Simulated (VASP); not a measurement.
Here is a VASP 6.6.1 calculation.

The input INCAR:

```
SYSTEM = GaSb
  PREC = Accurate
  ENCUT = 500
  EDIFF = 1E-6
  ISMEAR = 0
  SIGMA = 0.1
  LREAL = .FALSE.
  LASPH = .TRUE.
  NELM = 120
  ALGO = Normal
  ISIF = 2
  LWAVE = .FALSE.
  LCHARG = .FALSE.
  GGA = PS
  ISYM = 0
  NBANDS = 21
  GGA_COMPAT = .FALSE.
```

KPOINTS

```
Automatic mesh
0
G
  9 9 10
  0 0 0
```

The input POSCAR:

```
GaSb
1.0
    4.3044884346      0.0000000000      0.0000000000
   -2.1522442173      3.7277963347      0.0000000000
    2.1522442173     -1.2425987782      3.5448529321
Ga Sb
1 1
Direct
    0.0000000000      0.0000000000      0.0000000000
    0.7500000000      0.2500000000      0.7500000000
```

Potentials or basis: VASP PAW PBE potentials, release 64 (Ga_d, Sb_d_GW).

Run with:

```sh
$ cat potpaw_PBE.64/Ga_d/POTCAR potpaw_PBE.64/Sb_d_GW/POTCAR > POTCAR
$ mpirun -np 1 vasp_std > vasp.out
```

Problem. What does it give for the pressure?

Solution. 0.1 GPa.

Problem. What does it give for the largest force?

Solution. 0.068 eV/Å.

Forces on the atoms (eV/Å):
```
Ga   0.001 -0.001  0.068
Sb  -0.001  0.001 -0.068
```

Caveat: the PAW data sets were made with another functional, which shifts forces and pressure a little.

Timing: the PBEsol single point behind this (2 atoms in its input) took 2.4 min of wall time on one MPI rank of Intel Xeon 6975P-C (Granite Rapids). The host was shared, so the time is rough.
